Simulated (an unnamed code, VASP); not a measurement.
Al3Si2B in VASP and in the unnamed code

The input INCAR:

```
SYSTEM = Al3Si2B
PREC     = Accurate       ! precision mode
ENCUT    = 600            ! plane-wave cutoff, eV
EDIFF    = 1E-6           ! SCF threshold, eV
ISMEAR   = 0              ! smearing method
SIGMA    = 0.1            ! smearing width, eV
LREAL    = .False.        ! projectors in reciprocal space
LASPH    = .True.         ! aspherical terms in the spheres
NELM     = 60             ! most SCF steps
ALGO     = Normal         ! electronic algorithm
ISIF     = 3              ! what is computed and relaxed
LWAVE    = .False.        ! write WAVECAR
LCHARG   = .False.        ! write CHGCAR
GGA      = PE             ! functional
IBRION   = 2              ! ionic algorithm
NSW      = 100            ! ionic steps
EDIFFG   = -0.01          ! ionic threshold
```

The input KPOINTS:

```
Automatic mesh
0
Gamma
  12 12 10
  0 0 0
```

POSCAR

```
Al3Si2B
1.0
    5.4110875370      0.0000000000      0.0000000000
   -2.7055437685      4.6861392692      0.0000000000
    0.0000000000      0.0000000000      4.1174834821
Al Si B
3 2 1
Direct
    0.5000000000      0.0000000000      0.0000000000
    0.0000000000      0.5000000000      0.0000000000
    0.5000000000      0.5000000000      0.0000000000
    0.3333333333      0.6666666667      0.5000000000
    0.6666666667      0.3333333333      0.5000000000
    0.0000000000      0.0000000000      0.5000000000
```

Input for the unnamed code:

```yaml
crystal:
  lattice:
    - [5.411087537, 0.0, 0.0]
    - [-2.7055437685, 4.6861392692, 0.0]
    - [0.0, 0.0, 4.1174834821]
  atoms:
    - { symbol: Al, position: [0.5, 0.0, 0.0] }
    - { symbol: Al, position: [0.0, 0.5, 0.0] }
    - { symbol: Al, position: [0.5, 0.5, 0.0] }
    - { symbol: Si, position: [0.3333333333, 0.6666666667, 0.5] }
    - { symbol: Si, position: [0.6666666667, 0.3333333333, 0.5] }
    - { symbol: B, position: [0.0, 0.0, 0.5] }
basis:
  ecutwfc: 420
kpoints:
  mp_grid: { grid: [12, 12, 10] }
hamiltonian:
  xc: pbe
scf:
  occupations: { method: gaussian, width: 0.1 }
output:
  forces: true
  stress: true
  eigenvalues: true
  write_density: true
  write_potential: true
  elf: true
  volumetric_format: npy
relax:
  adjacent_minimum: "off"
  f_tol: 0.01
  max_steps: 80
  cell: { stress_tol: 0.05 }
```

Alike in both runs: task relaxation of cell and atoms; functional PBE; k mesh 12 × 12 × 10; occupations gaussian, width 0.1 eV; no spin polarisation.

|  | VASP | unnamed code |
| --- | --- | --- |
| version | VASP 6.6.1 | unnamed code |
| potentials or method | VASP PAW PBE potentials, release 64 (Al, Si, B) | scalar-relativistic, plane waves, PAW |
| plane-wave cutoff (eV) | 600 | 420 |
| valence electrons in the cell | 20 | 20 |

```csv
,VASP,unnamed code,unnamed code less VASP
"gap on the k mesh at the Fermi level, each at its own relaxed structure (eV)",none,none,-
relaxed volume (Å³/atom),17.40,17.42,+0.018
relaxed length of the cell vector where the two differ most in proportion (Å),5.413,5.416,+0.0027
```

A gap of «none» marks a metal or a gap that the smearing closes.

Noted on VASP's run: too few bands were computed for a metal, which touches its energy and stress.

Cost of the runs:

|  | VASP | unnamed code |
| --- | --- | --- |
| wall time | not given | 30 s |
| run on | 1 core | 1 thread |
| processor | Intel Xeon 8259CL | Arm Neoverse V2 |
| launch command | `mpirun -np 1 vasp_std > vasp.out` | `dft run input.yaml --threads 1 --pin off --max-ram 2560MiB --backend cpu --events-out ev --progress --plain --runs-dir out` |

Each time is that of a single run on a shared host, so it is rough. The unnamed code's time covers its whole relaxation, of 3 steps. The unnamed code was a development build.
